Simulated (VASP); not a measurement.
# C in VASP: notebook

Runs on C. Level: HSE06. Tasks: single point.

Everything below comes from runs of VASP 6.6.1. Logs are shortened: lines on timing, memory, paths and dates and some standing lists are left out, and cuts for length are marked.

## (1) The cell of the first run

It takes space group I4_1/amd (No. 141, tetragonal). Conventional cell: a = 2.517 Å, b = 2.517 Å, c = 3.596 Å, α = 90.00°, β = 90.00°, γ = 90.00°. Within 2.1 Å of C (site symmetry -4m2) lie 4 C at 1.55 Å.

## (2) Single point, HSE06 (uniaxial z strain +1.0%)

File POSCAR:

```
C
1.0
    0.0000000000      1.7801241423      1.7979253837
    1.7801241423      0.0000000000      1.7979253837
    1.7801241423      1.7801241423      0.0000000000
C
2
Direct
    0.0000000000      0.0000000000      0.0000000000
    0.2500000000      0.2500000000      0.2500000000
```

File INCAR.step1:

```
ALGO = Normal
EDIFF = 1E-5
ENCUT = 520
GGA = PE
ISIF = 2
ISMEAR = 0
LASPH = True
LREAL = False
LWAVE = True
NBANDS = 11
NELM = 100
PREC = Accurate
SIGMA = 0.01
```

File INCAR.step2:

```
ALGO = Normal
EDIFF = 1E-6
ENCUT = 520
GGA = PE
HFSCREEN = 0.2079
ISIF = 2
ISMEAR = 0
ISTART = 1
LASPH = True
LCHARG = True
LELF = True
LHFCALC = True
LREAL = False
LVHAR = True
LWAVE = False
NBANDS = 11
NELM = 100
PREC = Accurate
PRECFOCK = Normal
SIGMA = 0.01
```

File KPOINTS:

```
k-points
0
Gamma
  8 8 8
```

Potentials or basis: VASP PAW PBE potentials, release 64 (C).

The run is started by

```console
cat potpaw_PBE.64/C/POTCAR > POTCAR
cp INCAR.step1 INCAR
mpirun -np 1 vasp_std > vasp.out
cp INCAR.step2 INCAR
mpirun -np 1 vasp_std > vasp.out
```

OUTCAR:

```text
EDIFF = 1E-6
   ENCUT = 520
   GGA = PE
   HFSCREEN = 0.2079
   ISIF = 2
   ISMEAR = 0
   ISTART = 1
   LASPH = True
   LHFCALC = True
   LREAL = False
   NELM = 100
   PREC = Accurate
   PRECFOCK = Normal

 ion  position               nearest neighbor table
   1  0.000  0.000  0.000-   2 1.55   2 1.55   2 1.55   2 1.55
   2  0.250  0.250  0.250-   1 1.55   1 1.55   1 1.55   1 1.55

  LATTYP: Found a body centered tetragonal cell.
 ALAT       =     2.5174757047
 C/A-ratio  =     1.4283556980

  Lattice vectors:

 A1 = (  -1.7801241423,   0.0000000000,   1.7979253837)
 A2 = (   1.7801241423,   0.0000000000,   1.7979253837)
 A3 = (   0.0000000000,   1.7801241423,  -1.7979253837)

Analysis of symmetry for initial positions (statically):
=====================================================================
 Subroutine PRICEL returns:
 Original cell was already a primitive cell.

 Routine SETGRP: Setting up the symmetry group for a
 body centered tetragonal supercell.

 Subroutine GETGRP returns: Found 16 space group operations
 (whereof  8 operations were pure point group operations)
 out of a pool of 16 trial point group operations.

The static configuration has the point symmetry D_2d.
 The point group associated with its full space group is D_4h.

Analysis of symmetry for dynamics (positions and initial velocities):
=====================================================================
 Subroutine PRICEL returns:
 Original cell was already a primitive cell.

 Routine SETGRP: Setting up the symmetry group for a
 body centered tetragonal supercell.

 Subroutine GETGRP returns: Found 16 space group operations
 (whereof  8 operations were pure point group operations)
 out of a pool of 16 trial point group operations.

The dynamic configuration has the point symmetry D_2d.
 The point group associated with its full space group is D_4h.

 Subroutine INISYM returns: Found 16 space group operations
 (whereof  8 operations are pure point group operations),
 and found     1 'primitive' translations

----------------------------------------------------------------------------------------

                                     Primitive cell

  volume of cell :      11.3947

  direct lattice vectors                    reciprocal lattice vectors
     0.000000000  1.780124142  1.797925384    -0.280879287  0.280879287  0.278098304
     1.780124142  0.000000000  1.797925384     0.280879287 -0.280879287  0.278098304
     1.780124142  1.780124142  0.000000000     0.280879287  0.280879287 -0.278098304

  length of vectors
     2.530094395  2.530094395  2.517475705     0.484896911  0.484896911  0.484896911

  position of ions in fractional coordinates (direct lattice)
     0.000000000  0.000000000  0.000000000
     0.250000000  0.250000000  0.250000000

  ion indices of the primitive-cell ions
   primitive index   ion index
                 1           1
                 2           2

----------------------------------------------------------------------------------------

 KPOINTS: k-points

Automatic generation of k-mesh.
 Grid dimensions read from file:
 generate k-points for:    8    8    8

 Generating k-lattice:

  Cartesian coordinates                     Fractional coordinates (reciprocal lattice)
    -0.035109911  0.035109911  0.034762288     0.125000000  0.000000000  0.000000000
     0.035109911 -0.035109911  0.034762288     0.000000000  0.125000000  0.000000000
     0.035109911  0.035109911 -0.034762288     0.000000000  0.000000000  0.125000000

  Length of vectors
     0.060612114  0.060612114  0.060612114

  Shift w.r.t. Gamma in fractional coordinates (k-lattice)
     0.000000000  0.000000000  0.000000000

 Subroutine IBZKPT returns following result:
 ===========================================

 Found     59 irreducible k-points:

 Following reciprocal coordinates:
            Coordinates               Weight
  0.000000  0.000000  0.000000      1.000000
  0.125000  0.000000  0.000000      8.000000
  0.250000  0.000000  0.000000      8.000000
  0.375000  0.000000  0.000000      8.000000
  0.500000  0.000000  0.000000      4.000000
  0.125000  0.125000  0.000000      2.000000
[... 16 lines left out ...]
  0.250000  0.000000  0.125000     16.000000
  0.375000 -0.000000  0.125000     16.000000
 [... further k-points ...]
   k-points           NKPTS =     59   k-points in BZ     NKDIM =    512   number of bands    NBANDS=     11
   number of dos      NEDOS =    301   number of ions     NIONS =      2
   total plane-waves  NPLWV =   8000
   dimension x,y,z NGX =    20 NGY =   20 NGZ =   20
   dimension x,y,z NGXF=    40 NGYF=   40 NGZF=   40
   ions per type =               2
   NGX,Y,Z   is equivalent  to a cutoff of  13.14, 13.14, 13.21 a.u.
   NGXF,Y,Z  is equivalent  to a cutoff of  26.28, 26.28, 26.41 a.u.
 SYSTEM =  unknown system
   PREC   = accura    normal or accurate (medium, high low for compatibility)
   ISTART =      1    job   : 0-new  1-cont  2-samecut
   ICHARG =      0    charge: 1-file 2-atom 10-const
   ISPIN  =      1    spin polarized calculation?
   LNONCOLLINEAR =      F non collinear calculations
   LSORBIT =      F    spin-orbit coupling
   LASPH  =      T    aspherical Exc in radial PAW
   ENCUT  =  520.0 eV  38.22 Ry    6.18 a.u.   4.70  4.70  4.68*2*pi/ulx,y,z
   NELM   =    100;   NELMIN=  2; NELMDL=  0     # of ELM steps
   EDIFF  = 0.1E-05   stopping-criterion for ELM
   LREAL  =      F    real-space projection
   EDIFFG = 0.1E-04   stopping-criterion for IOM
   NSW    =      0    number of steps for IOM
   IBRION =     -1    ionic relax: 0-MD 1-quasi-New 2-CG
   NFREE  =      0    steps in history (QN), initial steepest desc. (CG)
   ISIF   =      2    stress and relaxation
   ISYM   =      3    0-nonsym 1-usesym 2-fastsym
   POTIM  = 0.5000    time-step for ionic-motion
   TEBEG  =    0.0;   TEEND  =   0.0 temperature during run
   PSTRESS=    0.0 pullay stress
   NELECT =       8.0000    total number of electrons
   NUPDOWN=      -1.0000    fix difference up-down
   EMIN   =  10.00;   EMAX   =-10.00  energy-range for DOS
   EFERMI =   0.00;   METHOD = LEGACY
   ISMEAR =     0;   SIGMA  =   0.01  broadening in eV -4-tet -1-fermi 0-gaus
   EFERMI_NEDOS =   21; number of points for ismear=-14 and -15
   IALGO  =     38    algorithm
   IMIX   =      1    mixing-type and parameters
     AMIX     =   0.40;   BMIX     =  1.00
     AMIX_MAG =   1.60;   BMIX_MAG =  1.00
  volume/ion in A,a.u.               =       5.70        38.45
  Fermi-wavevector in a.u.,A,eV,Ry     =   1.455026  2.749600 28.804902  2.117101
  Thomas-Fermi vector in A             =   2.572108
   LORBIT       =      0    0 simple, 1 ext, 2 COOP (PROOUT), +10 PAW based schemes
   GGA     = PE    functional components
   LHFCALC =     T    Hartree Fock is set to
   PRECFOCK=normal    Normal, Fast or Accurate (Low or Medium for compatibility)
   ENCUT4O =  -1.0   cutoff for four orbital integrals eV
   NKREDX  =     1    reduce k-point grid by
   NKREDY  =     1    reduce k-point grid by
   NKREDZ  =     1    reduce k-point grid by
   AEXX    =    0.2500 exact exchange contribution
   HFSCREEN=    0.2079 screening length (either q_TF or 0.3 A-1)
   HFSCREENC=   0.2079 screening length for correlation (either q_TF or 0.3 A-1)
   ENCUTFOCK=  -1.0 apply spherical cutoff to Coloumb kernel
   IVDW    =     0    specifies the selected vdW correction
   LEPSILON=     F    determine dielectric tensor
   LRPA    =     F    only Hartree local field effects (RPA)
 non-spin polarized calculation
 Gauss-broadening in eV      SIGMA  =   0.01
  energy-cutoff  :      520.00
  volume of cell :       11.39
 maximum number of plane-waves:       322
  NGX = 16; NGY = 16; NGZ = 16

 number of electron       7.9999999 magnetization

 Free energy of the ion-electron system (eV)
  ---------------------------------------------------
  ext. energy  EPLUGINS =         0.00000000
  ---------------------------------------------------
  free energy    TOTEN  =       -21.04370531 eV

  energy without entropy =      -21.04370531  energy(sigma->0) =      -21.04370531

 E-fermi :   9.1606     XC(G=0): -10.8063

 val. band max:        9.1019304486   @ k =   0.0000   0.0000   0.0000
 cond. band min:      14.2349574243   @ k =   0.3750   0.0000   0.3750
 fundamental gap:      5.1330269758
 Fermi energy:         9.1606005512

 k-point     1 :       0.0000    0.0000    0.0000
  band No.  band energies     occupation
      1     -14.4237      2.00000
      2       8.9431      2.00000
      3       9.1019      2.00000
      4       9.1019      2.00000
      5      15.9644      0.00000
      6      15.9644      0.00000
      7      16.0913      0.00000
      8      24.2000      0.00000
      9      29.8330      0.00000
     10      37.0107      0.00000
     11      37.5629      0.00000

 k-point     2 :       0.1250    0.0000    0.0000
  band No.  band energies     occupation
      1     -13.9573      2.00000
      2       6.4488      2.00000
      3       8.3009      2.00000
      4       8.4181      2.00000
      5      16.8873      0.00000
      6      16.9367      0.00000
      7      17.3391      0.00000
      8      24.6094      0.00000
      9      30.5729      0.00000
     10      33.9351      0.00000
     11      34.2966      0.00000

 k-point     3 :       0.2500    0.0000    0.0000
  band No.  band energies     occupation
      1     -12.5725      2.00000
      2       1.8580      2.00000
      3       7.0918      2.00000
      4       7.2414      2.00000
      5      18.3099      0.00000
      6      18.3625      0.00000
      7      18.6850      0.00000
      8      25.6270      0.00000
      9      31.4427      0.00000
     10      32.9640      0.00000
     11      33.1263      0.00000

 k-point     4 :       0.3750    0.0000    0.0000
  band No.  band energies     occupation
      1     -10.3451      2.00000
      2      -2.6175      2.00000
      3       6.2115      2.00000
      4       6.3896      2.00000
      5      18.8492      0.00000
      6      19.0182      0.00000
      7      19.2742      0.00000
      8      26.4386      0.00000
      9      32.0125      0.00000
     10      34.8179      0.00000
     11      34.8375      0.00000

 k-point     5 :       0.5000    0.0000    0.0000
  band No.  band energies     occupation
      1      -8.2339      2.00000
      2      -5.5151      2.00000
      3       5.9031      2.00000
      4       6.0924      2.00000
      5      18.9065      0.00000
      6      19.0952      0.00000
      7      19.4140      0.00000
      8      26.6185      0.00000
      9      32.8846      0.00000
     10      35.2780      0.00000
     11      36.9013      0.00000
[... 211 lines left out ...]
 k-point    21 :       0.5000    0.5000    0.0000
  band No.  band energies     occupation
      1      -5.0977      2.00000
      2      -5.0977      2.00000
      3       2.3102      2.00000
      4       2.3102      2.00000
      5      15.1053      0.00000
      6      15.1053      0.00000
      7      28.1595      0.00000
      8      28.1595      0.00000
      9      34.3988      0.00000
     10      34.3988      0.00000
     11      43.3796      0.00000

 k-point    22 :       0.1250    0.0000    0.1250
  band No.  band energies     occupation
      1     -13.7980      2.00000
      2       7.1365      2.00000
      3       7.2410      2.00000
      4       7.6348      2.00000
      5      15.4805      0.00000
      6      18.2797      0.00000
      7      18.4876      0.00000
      8      24.1546      0.00000
      9      30.9188      0.00000
     10      31.5108      0.00000
     11      37.8950      0.00000

 k-point    23 :       0.2500    0.0000    0.1250
  band No.  band energies     occupation
      1     -12.7154      2.00000
      2       3.4931      2.00000
      3       5.9204      2.00000
      4       6.8791      2.00000
      5      16.1591      0.00000
      6      19.9317      0.00000
      7      20.2167      0.00000
      8      23.5808      0.00000
      9      31.0867      0.00000
     10      31.9878      0.00000
     11      36.4995      0.00000

 k-point    24 :       0.3750   -0.0000    0.1250
  band No.  band energies     occupation
      1     -10.7561      2.00000
      2      -0.9317      2.00000
      3       5.1849      2.00000
      4       5.6224      2.00000
      5      17.3960      0.00000
      6      20.6379      0.00000
      7      20.9448      0.00000
      8      24.2227      0.00000
      9      32.0261      0.00000
     10      32.9564      0.00000
     11      37.1105      0.00000

 [... further k-points ...]

------------------------ aborting loop because EDIFF is reached ----------------------------------------

  FORCE on cell =-STRESS in cart. coord.  units (eV):
  Direction    XX          YY          ZZ          XY          YZ          ZX
  --------------------------------------------------------------------------------------
  -------------------------------------------------------------------------------------
  Total       -0.4279654     -0.4279654     -1.1255129      0.0000000     -0.0000000      0.0000000
  in kB      -60.1751181    -60.1751181   -158.2554956      0.0000000     -0.0000000      0.0000000
  external PRESSURE =     -92.8685773 kB  Pullay stress =       0.0000000 kB

 VOLUME and BASIS-vectors are now :
 -----------------------------------------------------------------------------
  energy-cutoff  :      520.00
  volume of cell :       11.39
      direct lattice vectors                 reciprocal lattice vectors
     0.000000000  1.780124142  1.797925384    -0.280879287  0.280879287  0.278098304
     1.780124142  0.000000000  1.797925384     0.280879287 -0.280879287  0.278098304
     1.780124142  1.780124142  0.000000000     0.280879287  0.280879287 -0.278098304

 POSITION                                       TOTAL-FORCE (eV/Angst)
 -----------------------------------------------------------------------------------
      0.00000      0.00000      0.00000         0.000000      0.000000      0.000000
      0.89006      0.89006      0.89896        -0.000000     -0.000000     -0.000000
 -----------------------------------------------------------------------------------
    total drift:                                0.000000     -0.000000     -0.000000

  FREE ENERGIE OF THE ION-ELECTRON SYSTEM (eV)
  ---------------------------------------------------
  free  energy   TOTEN  =       -21.0437053119 eV

  energy  without entropy=      -21.0437053119  energy(sigma->0) =      -21.04370531
```

Wall time 21 min (1 thread of Intel Xeon Platinum 8259CL at 2.50GHz (Skylake/Cascade Lake), shared host); peak memory 0.22 GiB.

Results:

```
Free energy            : -21.0437 eV
Pressure               : -9.3 GPa
Band gap on the k mesh : 5.13 eV (least direct gap 6.86 eV)
```

Stress tensor (GPa, compression positive):
```
 -6.02   0.00   0.00
  0.00  -6.02   0.00
  0.00   0.00 -15.83
```

Caveat: the cell differs from its parent crystal (uniaxial z strain +1.0%); the stress differs along the axes, from -16 to -6 GPa; the PAW data sets were made with another functional, which shifts forces and pressure a little. A k mesh can miss the band edges.

## (3) Single point, HSE06 (strain along [111] +2.5%)

File POSCAR:

```
C
1.0
    0.0296687357      1.8097928780      1.8097928780
    1.8097928780      0.0296687357      1.8097928780
    1.8097928780      1.8097928780      0.0296687357
C
2
Direct
   -0.0000102659     -0.0000102659     -0.0000102659
    0.2500102659      0.2500102659      0.2500102659
```

File INCAR.step1:

```
SYSTEM = C
PREC     = Accurate       ! precision mode
ENCUT    = 520            ! plane-wave cutoff, eV
EDIFF    = 1E-5           ! SCF threshold, eV
ISMEAR   = 0              ! smearing method
SIGMA    = 0.01           ! smearing width, eV
LREAL    = .False.        ! projectors in reciprocal space
LASPH    = .True.         ! aspherical terms in the spheres
NELM     = 100            ! most SCF steps
ALGO     = Normal         ! electronic algorithm
ISIF     = 2              ! what is computed and relaxed
LWAVE    = .True.         ! write WAVECAR
GGA      = PE             ! functional
NBANDS   = 11             ! bands
```

File INCAR.step2:

```
SYSTEM = C
PREC     = Accurate       ! precision mode
ENCUT    = 520            ! plane-wave cutoff, eV
EDIFF    = 1E-6           ! SCF threshold, eV
ISMEAR   = 0              ! smearing method
SIGMA    = 0.01           ! smearing width, eV
LREAL    = .False.        ! projectors in reciprocal space
LASPH    = .True.         ! aspherical terms in the spheres
NELM     = 100            ! most SCF steps
ALGO     = Normal         ! electronic algorithm
ISIF     = 2              ! what is computed and relaxed
LWAVE    = .False.        ! write WAVECAR
LCHARG   = .True.         ! write CHGCAR
GGA      = PE             ! functional
LHFCALC  = .True.         ! exact exchange
HFSCREEN = 0.2079         ! screening, 1/A
PRECFOCK = Normal       
LELF     = .True.         ! ELF
LVHAR    = .True.       
ISTART   = 1            
NBANDS   = 11             ! bands
```

File KPOINTS:

```
regular mesh
0
Gamma
  8 8 8
  0 0 0
```

Potentials or basis: VASP PAW PBE potentials, release 64 (C).

The run is started by

```console
cat potpaw_PBE.64/C/POTCAR > POTCAR
cp INCAR.step1 INCAR
mpirun -np 1 vasp_std > vasp.out
cp INCAR.step2 INCAR
mpirun -np 1 vasp_std > vasp.out
```

OUTCAR:

```text
SYSTEM = C
   PREC = Accurate
   ENCUT = 520
   EDIFF = 1E-6
   ISMEAR = 0
   LREAL = .False.
   LASPH = .True.
   NELM = 100
   ISIF = 2
   GGA = PE
   LHFCALC = .True.
   HFSCREEN = 0.2079
   PRECFOCK = Normal
   ISTART = 1

 ion  position               nearest neighbor table
   1  1.000  1.000  1.000-   2 1.55   2 1.55   2 1.55   2 1.58
   2  0.250  0.250  0.250-   1 1.55   1 1.55   1 1.55   1 1.58

  LATTYP: Found a trigonal (rhomboedric) cell.
[... 536 lines left out ...]
 [... further k-points ...]

------------------------ aborting loop because EDIFF is reached ----------------------------------------

  FORCE on cell =-STRESS in cart. coord.  units (eV):
  Direction    XX          YY          ZZ          XY          YZ          ZX
  --------------------------------------------------------------------------------------
  -------------------------------------------------------------------------------------
  Total       -1.1002722     -1.1002722     -1.1002722     -0.6604218     -0.6604218     -0.6604218
  in kB     -152.4424768   -152.4424768   -152.4424768    -91.5012988    -91.5012988    -91.5012988
  external PRESSURE =    -152.4424768 kB  Pullay stress =       0.0000000 kB

 VOLUME and BASIS-vectors are now :
 -----------------------------------------------------------------------------
  energy-cutoff  :      520.00
  volume of cell :       11.56
      direct lattice vectors                 reciprocal lattice vectors
     0.029668736  1.809792878  1.809792878    -0.283162859  0.278595716  0.278595716
     1.809792878  0.029668736  1.809792878     0.278595716 -0.283162859  0.278595716
     1.809792878  1.809792878  0.029668736     0.278595716  0.278595716 -0.283162859

 POSITION                                       TOTAL-FORCE (eV/Angst)
 -----------------------------------------------------------------------------------
      3.64922      3.64922      3.64922         0.021533      0.021533      0.021533
      0.91235      0.91235      0.91235        -0.021533     -0.021533     -0.021533
 -----------------------------------------------------------------------------------
    total drift:                               -0.000000     -0.000000     -0.000000

  FREE ENERGIE OF THE ION-ELECTRON SYSTEM (eV)
  ---------------------------------------------------
  free  energy   TOTEN  =       -21.0167500029 eV

  energy  without entropy=      -21.0167500029  energy(sigma->0) =      -21.01675000
```

It took 22 min on 1 thread of Intel Xeon Platinum 8259CL at 2.50GHz (Skylake/Cascade Lake), shared host; peak memory 0.23 GiB.

Results:

| Quantity | Value |
| --- | --- |
| Free energy | -21.0168 eV |
| Pressure | -15.2 GPa |
| Largest force | 0.037 eV/Å |
| Band gap on the k mesh | 5.20 eV (least direct gap 6.34 eV) |

Forces on the atoms (eV/Å):
```
C    0.022  0.022  0.022
C   -0.022 -0.022 -0.022
```

Stress tensor (GPa, compression positive):
```
-15.24  -9.15  -9.15
 -9.15 -15.24  -9.15
 -9.15  -9.15 -15.24
```

Caveat: the cell differs from its parent crystal (strain along [111] +2.5%); the cell stands under tension; the PAW data sets were made with another functional, which shifts forces and pressure a little.

[end of part 1 of 2]
